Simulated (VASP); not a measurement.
# HfS2 in VASP: further runs

Aim: see how the results for HfS2 move with the level of theory and the settings. Levels: PBE+D4, PBE+D3(BJ). Tasks: single point.

Program: VASP 6.6.1. These are calculated values, not measurements. Logs are shortened: lines on timing, memory, paths and dates and some standing lists are left out, and cuts for length are marked.

### Step 1. The cell of the first run

The cell holds a slab with vacuum, 3 atoms: a = 3.618 Å, b = 3.618 Å, c = 18.411 Å, α = 90.00°, β = 90.00°, γ = 120.00°.

### Step 2. Single point, PBE+D4

File INCAR:

```
ALGO = Normal ; DIPOL = 0.5 0.5 0.296
EDIFF = 1E-6 ; ENCUT = 400
GGA = PE ; GGA_COMPAT = F
IDIPOL = 3 ; ISIF = 2
ISMEAR = 0 ; IVDW = 13
LASPH = T ; LCHARG = F
LDIPOL = T ; LREAL = F
LWAVE = F ; NBANDS = 18
NELM = 120 ; NELMDL = -8
PREC = Accurate ; SIGMA = 0.05
```

File KPOINTS:

```
k-points
0
Gamma
  9 9 1
```

File POSCAR:

```
HfS2
1.0
    3.6184387089      0.0000000000      0.0000000000
   -1.8092193545      3.1336598439      0.0000000000
    0.0000000000      0.0000000000     18.4110907888
Hf S
1 2
Direct
    0.0000000000      0.0000000000      0.2963184233
    0.3333333333      0.6666666667      0.3753764982
    0.6666666667      0.3333333333      0.2172603484
```

Potentials or basis: VASP PAW PBE potentials, release 64 (Hf_pv, S).

The run is started by

```sh
cat potpaw_PBE.64/Hf_pv/POTCAR potpaw_PBE.64/S/POTCAR > POTCAR
mpirun -np 1 vasp_std > vasp.out
```

OUTCAR:

```text
EDIFF = 1E-6
   ENCUT = 400
   GGA = PE
   ISIF = 2
   ISMEAR = 0
   IVDW = 13
   LASPH = T
   LREAL = F
   NELM = 120
   NELMDL = -8
   PREC = Accurate

 ion  position               nearest neighbor table
   1  0.000  0.000  0.296-   2 2.55   3 2.55   2 2.55   3 2.55   3 2.55   2 2.55
   2  0.333  0.667  0.375-   1 2.55   1 2.55   1 2.55
   3  0.667  0.333  0.217-   1 2.55   1 2.55   1 2.55

  LATTYP: Found a hexagonal cell.
 ALAT       =     3.6184387089
 C/A-ratio  =     5.0881311720

  Lattice vectors:

 A1 = (   3.6184387089,   0.0000000000,   0.0000000000)
 A2 = (  -1.8092193545,   3.1336598439,   0.0000000000)
 A3 = (   0.0000000000,   0.0000000000,  18.4110907888)

Analysis of symmetry for initial positions (statically):
=====================================================================
 Subroutine PRICEL returns:
 Original cell was already a primitive cell.

 Routine SETGRP: Setting up the symmetry group for a
 hexagonal supercell.

 Subroutine GETGRP returns: Found 12 space group operations
 (whereof  6 operations were pure point group operations)
 out of a pool of 24 trial point group operations.

The static configuration has the point symmetry C_3v.
 The point group associated with its full space group is D_3d.

Analysis of symmetry for dynamics (positions and initial velocities):
=====================================================================
 Subroutine PRICEL returns:
 Original cell was already a primitive cell.

 Routine SETGRP: Setting up the symmetry group for a
 hexagonal supercell.

 Subroutine GETGRP returns: Found 12 space group operations
 (whereof  6 operations were pure point group operations)
 out of a pool of 24 trial point group operations.

The dynamic configuration has the point symmetry C_3v.
 The point group associated with its full space group is D_3d.

 Subroutine INISYM returns: Found 12 space group operations
 (whereof  6 operations are pure point group operations),
 and found     1 'primitive' translations

----------------------------------------------------------------------------------------

                                     Primitive cell

  volume of cell :     208.7625

  direct lattice vectors                    reciprocal lattice vectors
     3.618438709  0.000000000  0.000000000     0.276362288  0.159557841  0.000000000
    -1.809219354  3.133659844  0.000000000     0.000000000  0.319115683  0.000000000
     0.000000000  0.000000000 18.411090789     0.000000000  0.000000000  0.054315087

  length of vectors
     3.618438709  3.618438709 18.411090789     0.319115683  0.319115683  0.054315087

  position of ions in fractional coordinates (direct lattice)
     0.000000000  0.000000000  0.296318423
     0.333333333  0.666666667  0.375376498
     0.666666667  0.333333333  0.217260348

  ion indices of the primitive-cell ions
   primitive index   ion index
                 1           1
                 2           2
                 3           3

----------------------------------------------------------------------------------------

 KPOINTS: k-points

Automatic generation of k-mesh.
 Grid dimensions read from file:
 generate k-points for:    9    9    1

 Generating k-lattice:

  Cartesian coordinates                     Fractional coordinates (reciprocal lattice)
     0.030706921  0.017728649  0.000000000     0.111111111  0.000000000  0.000000000
     0.000000000  0.035457298  0.000000000     0.000000000  0.111111111  0.000000000
     0.000000000  0.000000000  0.054315087     0.000000000  0.000000000  1.000000000

  Length of vectors
     0.035457298  0.035457298  0.054315087

  Shift w.r.t. Gamma in fractional coordinates (k-lattice)
     0.000000000  0.000000000  0.000000000

 Subroutine IBZKPT returns following result:
 ===========================================

 Found     12 irreducible k-points:

 Following reciprocal coordinates:
            Coordinates               Weight
  0.000000  0.000000  0.000000      1.000000
  0.111111 -0.000000  0.000000      6.000000
  0.222222 -0.000000  0.000000      6.000000
  0.333333  0.000000  0.000000      6.000000
  0.444444 -0.000000  0.000000      6.000000
  0.111111  0.111111  0.000000      6.000000
  0.222222  0.111111  0.000000     12.000000
  0.333333  0.111111  0.000000     12.000000
  0.444444  0.111111  0.000000      6.000000
  0.222222  0.222222  0.000000      6.000000
  0.333333  0.222222  0.000000     12.000000
  0.333333  0.333333  0.000000      2.000000
   k-points           NKPTS =     12   k-points in BZ     NKDIM =     12   number of bands    NBANDS=     18
   number of dos      NEDOS =    301   number of ions     NIONS =      3
   total plane-waves  NPLWV =  69120
   dimension x,y,z NGX =    24 NGY =   24 NGZ =  120
   dimension x,y,z NGXF=    48 NGYF=   48 NGZF=  240
   ions per type =               1   2
   NGX,Y,Z   is equivalent  to a cutoff of  11.03, 11.03, 10.84 a.u.
   NGXF,Y,Z  is equivalent  to a cutoff of  22.05, 22.05, 21.67 a.u.
 SYSTEM =  unknown system
   PREC   = accura    normal or accurate (medium, high low for compatibility)
   ISTART =      0    job   : 0-new  1-cont  2-samecut
   ICHARG =      2    charge: 1-file 2-atom 10-const
   ISPIN  =      1    spin polarized calculation?
   LNONCOLLINEAR =      F non collinear calculations
   LSORBIT =      F    spin-orbit coupling
   LASPH  =      T    aspherical Exc in radial PAW
   ENCUT  =  400.0 eV  29.40 Ry    5.42 a.u.   5.90  5.90 30.02*2*pi/ulx,y,z
   NELM   =    120;   NELMIN=  2; NELMDL= -8     # of ELM steps
   EDIFF  = 0.1E-05   stopping-criterion for ELM
   LREAL  =      F    real-space projection
   EDIFFG = 0.1E-04   stopping-criterion for IOM
   NSW    =      0    number of steps for IOM
   IBRION =     -1    ionic relax: 0-MD 1-quasi-New 2-CG
   NFREE  =      0    steps in history (QN), initial steepest desc. (CG)
   ISIF   =      2    stress and relaxation
   ISYM   =      2    0-nonsym 1-usesym 2-fastsym
   POTIM  = 0.5000    time-step for ionic-motion
   TEBEG  =    0.0;   TEEND  =   0.0 temperature during run
   PSTRESS=    0.0 pullay stress
   NELECT =      22.0000    total number of electrons
   NUPDOWN=      -1.0000    fix difference up-down
   EMIN   =  10.00;   EMAX   =-10.00  energy-range for DOS
   EFERMI =   0.00;   METHOD = LEGACY
   ISMEAR =     0;   SIGMA  =   0.05  broadening in eV -4-tet -1-fermi 0-gaus
   EFERMI_NEDOS =   21; number of points for ismear=-14 and -15
   IALGO  =     38    algorithm
   IMIX   =      4    mixing-type and parameters
     AMIX     =   0.40;   BMIX     =  1.00
     AMIX_MAG =   1.60;   BMIX_MAG =  1.00
  volume/ion in A,a.u.               =      69.59       469.60
  Fermi-wavevector in a.u.,A,eV,Ry     =   0.773271  1.461270  8.135570  0.597947
  Thomas-Fermi vector in A             =   1.875079
   LORBIT       =      0    0 simple, 1 ext, 2 COOP (PROOUT), +10 PAW based schemes
   GGA     = PE    functional components
   LHFCALC =     F    Hartree Fock is set to
   AEXX    =    0.0000 exact exchange contribution
   IVDW    =    13    specifies the selected vdW correction
   LEPSILON=     F    determine dielectric tensor
   LRPA    =     F    only Hartree local field effects (RPA)
 non-spin polarized calculation
 Gauss-broadening in eV      SIGMA  =   0.05
  energy-cutoff  :      400.00
  volume of cell :      208.76
 maximum number of plane-waves:      3816
 NGX is ok and might be reduce to    24
   NGX = 11   NGY = 11   NGZ = 61

 dipolmoment           0.000000      0.000000      0.000019 electrons x Angstroem

 number of electron      22.0000007 magnetization

 dipolmoment           0.000000      0.000000     -0.000000 electrons x Angstroem

 Free energy of the ion-electron system (eV)
  ---------------------------------------------------
  ext. energy  EPLUGINS =         0.00000000
  ---------------------------------------------------
  free energy    TOTEN  =       -22.91857215 eV

  energy without entropy =      -22.91857215  energy(sigma->0) =      -22.91857215

 E-fermi :  -2.9522     XC(G=0):  -3.5998

 val. band max:       -3.2893706114   @ k =   0.0000   0.0000   0.0000
 cond. band min:      -2.0431489708   @ k =   0.4444  -0.0000   0.0000
 fundamental gap:      1.2462216406
 Fermi energy:        -2.9521969249

 k-point     1 :       0.0000    0.0000    0.0000
  band No.  band energies     occupation
      1     -33.9447      2.00000
      2     -33.8325      2.00000
      3     -33.8325      2.00000
      4     -16.1372      2.00000
      5     -14.7509      2.00000
      6      -7.4030      2.00000
[... 10 lines left out ...]
     17       2.4225      0.00000
     18       2.7054      0.00000

 k-point     2 :       0.1111   -0.0000    0.0000
  band No.  band energies     occupation
      1     -33.9402      2.00000
      2     -33.8560      2.00000
      3     -33.8378      2.00000
      4     -15.9950      2.00000
      5     -14.7585      2.00000
      6      -7.2454      2.00000
[... 10 lines left out ...]
     17       2.4433      0.00000
     18       3.0046      0.00000

 k-point     3 :       0.2222   -0.0000    0.0000
  band No.  band energies     occupation
      1     -33.9292      2.00000
      2     -33.9143      2.00000
      3     -33.8511      2.00000
      4     -15.6178      2.00000
      5     -14.7731      2.00000
      6      -6.9129      2.00000
[... 10 lines left out ...]
     17       3.2563      0.00000
     18       3.6488      0.00000

 k-point     4 :       0.3333    0.0000    0.0000
  band No.  band energies     occupation
      1     -33.9811      2.00000
      2     -33.9153      2.00000
      3     -33.8662      2.00000
      4     -15.1870      2.00000
      5     -14.7380      2.00000
      6      -7.3115      2.00000
[... 123 lines left out ...]
      4     -14.9311      2.00000
      5     -14.7759      2.00000
      6      -7.1318      2.00000
[... 10 lines left out ...]
     17       4.4814      0.00000
     18       4.7948      0.00000

 k-point    11 :       0.3333    0.2222    0.0000
  band No.  band energies     occupation
      1     -33.9984      2.00000
      2     -33.9250      2.00000
      3     -33.9031      2.00000
      4     -14.8018      2.00000
      5     -14.6313      2.00000
      6      -7.4429      2.00000
[... 10 lines left out ...]
     17       4.4371      0.00000
     18       4.7972      0.00000

 k-point    12 :       0.3333    0.3333    0.0000
  band No.  band energies     occupation
      1     -33.9687      2.00000
      2     -33.9687      2.00000
      3     -33.9010      2.00000
      4     -14.6698      2.00000
      5     -14.6698      2.00000
      6      -7.0278      2.00000
[... 10 lines left out ...]
     17       4.6583      0.00000
     18       5.8680      0.00000

------------------------ aborting loop because EDIFF is reached ----------------------------------------

 vacuum level on the upper side and lower side of the slab       (xc-potential included)        -0.131        -0.131

  DFT-D4 for vdW energy calculation

  Edisp (eV):   -0.58945

  FORCE on cell =-STRESS in cart. coord.  units (eV):
  Direction    XX          YY          ZZ          XY          YZ          ZX
  --------------------------------------------------------------------------------------
  -------------------------------------------------------------------------------------
  Total      -0.16559    -0.16559    -0.27319     0.00000     0.00000     0.00000
  in kB      -1.27087    -1.27087    -2.09667     0.00000     0.00000     0.00000
  external pressure =       -1.55 kB  Pullay stress =        0.00 kB

 VOLUME and BASIS-vectors are now :
 -----------------------------------------------------------------------------
  energy-cutoff  :      400.00
  volume of cell :      208.76
      direct lattice vectors                 reciprocal lattice vectors
     3.618438709  0.000000000  0.000000000     0.276362288  0.159557841  0.000000000
    -1.809219354  3.133659844  0.000000000     0.000000000  0.319115683  0.000000000
     0.000000000  0.000000000 18.411090789     0.000000000  0.000000000  0.054315087

 POSITION                                       TOTAL-FORCE (eV/Angst)
 -----------------------------------------------------------------------------------
      0.00000      0.00000      5.45555        -0.000000      0.000000      0.000000
     -0.00000      2.08911      6.91109        -0.000000     -0.000000     -0.086716
      1.80922      1.04455      4.00000         0.000000      0.000000      0.086716
 -----------------------------------------------------------------------------------
    total drift:                                0.000000     -0.000000      0.000009

  FREE ENERGIE OF THE ION-ELECTRON SYSTEM (eV)
  ---------------------------------------------------
  free  energy   TOTEN  =       -23.5080269382 eV

  energy  without entropy=      -23.5080269382  energy(sigma->0) =      -23.50802694

 vacuum level on the upper side and lower side of the slab         2.969         2.968
```

Wall time 87 s (1 thread of Intel Xeon 8481C, shared host); peak memory 0.23 GiB.

Results:

```yaml
Free_energy: -23.5080 eV
Largest_force: 0.087 eV/Å
Band_gap_on_the_k_mesh: 1.25 eV (least direct gap 2.08 eV)
Dispersion_energy_per_atom: -0.196 eV
```

Forces in eV/Å, atoms in the order of the input:
```
Hf   0.000  0.000  0.000
S    0.000  0.000 -0.087
S    0.000  0.000  0.087
```

Caveat: spin-orbit coupling is left out, which moves the levels of the heavy elements.

### Step 3. Single point, PBE+D3(BJ)

This run uses another cell than the first one.

File INCAR:

```
SYSTEM = HfS2
PREC = Accurate
ENCUT = 400
EDIFF = 1E-6
ISMEAR = 0
SIGMA = 0.05
LREAL = .FALSE.
LASPH = .TRUE.
NELM = 120
ALGO = Normal
ISIF = 2
LWAVE = .FALSE.
LCHARG = .FALSE.
LDIPOL = .TRUE.
IDIPOL = 3
DIPOL = 0.5 0.5 0.255
GGA = PE
IVDW = 12
NBANDS = 18
GGA_COMPAT = .FALSE.
NELMDL = -8
```

File KPOINTS:

```
Automatic mesh
0
G
  9 9 1
  0 0 0
```

File POSCAR:

```
HfS2
1.0
    3.6184393595      0.0000000000      0.0000000000
   -1.8092196798      3.1336604074      0.0000000000
    0.0000000000      0.0000000000     23.3221820864
Hf S
1 2
Direct
    0.0000000000      0.0000000000      0.2553597043
    0.3333333333      0.6666666667      0.3177700532
    0.6666666667      0.3333333333      0.1929493554
```

Potentials or basis: VASP PAW PBE potentials, release 64 (Hf_pv, S).

The run is started by

```sh
cat potpaw_PBE.64/Hf_pv/POTCAR potpaw_PBE.64/S/POTCAR > POTCAR
mpirun -np 1 vasp_std > vasp.out
```

Run time: 59 s. Hardware: 1 thread of Intel Xeon 8481C, shared host; peak memory 0.28 GiB.

Results (log left out):

```
Free energy                : -23.6040 eV
Largest force              : 0.067 eV/Å
Band gap on the k mesh     : 1.25 eV (least direct gap 2.08 eV)
Dispersion energy per atom : -0.229 eV
```

Forces in eV/Å, atoms in the order of the input:
```
Hf   0.000  0.000  0.000
S    0.000  0.000 -0.067
S    0.000  0.000  0.067
```

Levels at points of the mesh, in eV from the valence-band top:
```tsv
k point	band 8	band 9	band 10	band 11	band 12	band 13	band 14	band 15
(0.00, 0.00, 0.00)	-2.59	-0.93	0.00	0.00	2.08	2.08	2.77	5.33
```

Caveat: spin-orbit coupling is left out, which moves the levels of the heavy elements.

### Step 4. Single point, PBE+D3(BJ)

This run uses another cell than the first one.

File INCAR:

```
PREC = Accurate
ENCUT = 400
EDIFF = 1E-6
ISMEAR = 0
SIGMA = 0.05
LREAL = False
LASPH = True
NELM = 120
ALGO = Normal
ISIF = 2
LWAVE = False
LCHARG = False
LDIPOL = True
IDIPOL = 3
DIPOL = 0.5 0.5 0.255
GGA = PE
IVDW = 12
NBANDS = 18
GGA_COMPAT = False
NELMDL = -8
```

File KPOINTS:

```
regular mesh
0
Gamma
  9 9 1
```

File POSCAR:

```
HfS2
1.0
    3.6184397547      0.0000000000      0.0000000000
   -1.8092198774      3.1336607496      0.0000000000
    0.0000000000      0.0000000000     23.3221827847
Hf S
1 2
Direct
    0.0000000000      0.0000000000      0.2553597042
    0.3333333333      0.6666666667      0.3177700587
    0.6666666667      0.3333333333      0.1929493496
```

The run is started by

```sh
cat potpaw_PBE.64/Hf_pv/POTCAR potpaw_PBE.64/S/POTCAR > POTCAR
mpirun -np 1 vasp_std > vasp.out
```

It took 60 s on 1 thread of Intel Xeon 8481C, shared host; peak memory 0.28 GiB.

The run converged. Its results:

| Quantity | Value |
| --- | --- |
| Free energy | -23.6040 eV |
| Largest force | 0.067 eV/Å |
| Band gap on the k mesh | 1.25 eV (least direct gap 2.08 eV) |
| Dispersion energy per atom | -0.229 eV |

Forces on the atoms (eV/Å):
```
Hf   0.000  0.000  0.000
S    0.000  0.000 -0.067
S    0.000  0.000  0.067
```

Levels at points of the mesh, in eV from the valence-band top:
```tsv
k point	band 9	band 10	band 11	band 12	band 13	band 14
(0.00, 0.00, 0.00)	-0.93	0.00	0.00	2.08	2.08	2.77
```

Caveat: spin-orbit coupling is left out, which moves the levels of the heavy elements.

### Step 5. Single point, PBE+D3(BJ)

File INCAR:

```
ALGO = Normal
DIPOL = 0.5 0.5 0.296
EDIFF = 1E-6
ENCUT = 400
GGA = PE
GGA_COMPAT = F
IDIPOL = 3
ISIF = 2
ISMEAR = 0
IVDW = 12
LASPH = T
LCHARG = F
LDIPOL = T
LREAL = F
LWAVE = F
NBANDS = 18
NELM = 120
NELMDL = -8
PREC = Accurate
SIGMA = 0.05
```

File KPOINTS:

```
k-points
0
Gamma
  9 9 1
```

File POSCAR:

```
HfS2
1.0
    3.6184387089      0.0000000000      0.0000000000
   -1.8092193545      3.1336598439      0.0000000000
    0.0000000000      0.0000000000     18.4110907888
Hf S
1 2
Direct
    0.0000000000      0.0000000000      0.2963184233
    0.3333333333      0.6666666667      0.3753764982
    0.6666666667      0.3333333333      0.2172603484
```

The run is started by

```sh
cat potpaw_PBE.64/Hf_pv/POTCAR potpaw_PBE.64/S/POTCAR > POTCAR
mpirun -np 1 vasp_std > vasp.out
```

Run time: 42 s. Hardware: 1 thread of Intel Xeon 8481C, shared host; peak memory 0.24 GiB.

The run converged. Its results:

```yaml
Free_energy: -23.6051 eV
Largest_force: 0.067 eV/Å
Band_gap_on_the_k_mesh: 1.25 eV (least direct gap 2.08 eV)
Dispersion_energy_per_atom: -0.229 eV
```

Forces in eV/Å, atoms in the order of the input:
```
Hf   0.000  0.000  0.000
S    0.000  0.000 -0.067
S    0.000  0.000  0.067
```

Levels at points of the mesh, in eV from the valence-band top:
```csv
k point,band 8,band 9,band 10,band 11,band 12,band 13,band 14,band 15
"(0.00, 0.00, 0.00)",-2.59,-0.93,0.00,0.00,2.08,2.08,2.77,5.32
```

Caveat: spin-orbit coupling is left out, which moves the levels of the heavy elements.

### Step 6. Summary

| level | cell | gap on the mesh (eV) | largest force (eV/Å) |
| --- | --- | --- | --- |
| PBE+D4 | a = 3.618, b = 3.618, c = 18.411 Å, angles 90.0, 90.0, 120.0°, 3 atoms | 1.25 | 0.09 |
| PBE+D3(BJ) | a = 3.618, b = 3.618, c = 23.322 Å, angles 90.0, 90.0, 120.0°, 3 atoms | 1.25 | 0.07 |
| PBE+D3(BJ) | a = 3.618, b = 3.618, c = 18.411 Å, angles 90.0, 90.0, 120.0°, 3 atoms | 1.25 | 0.07 |

Alike in all rows: task single point; potentials or basis VASP PAW PBE potentials, release 64 (Hf_pv, S); no spin polarisation; k mesh 9 × 9 × 1; cutoff (eV) 400; smearing gaussian 0.05 eV.

Caveats: spin-orbit coupling is left out, which moves the levels of the heavy elements.

Total energies depend on the potentials used, so only differences within one code and one set of settings carry meaning.
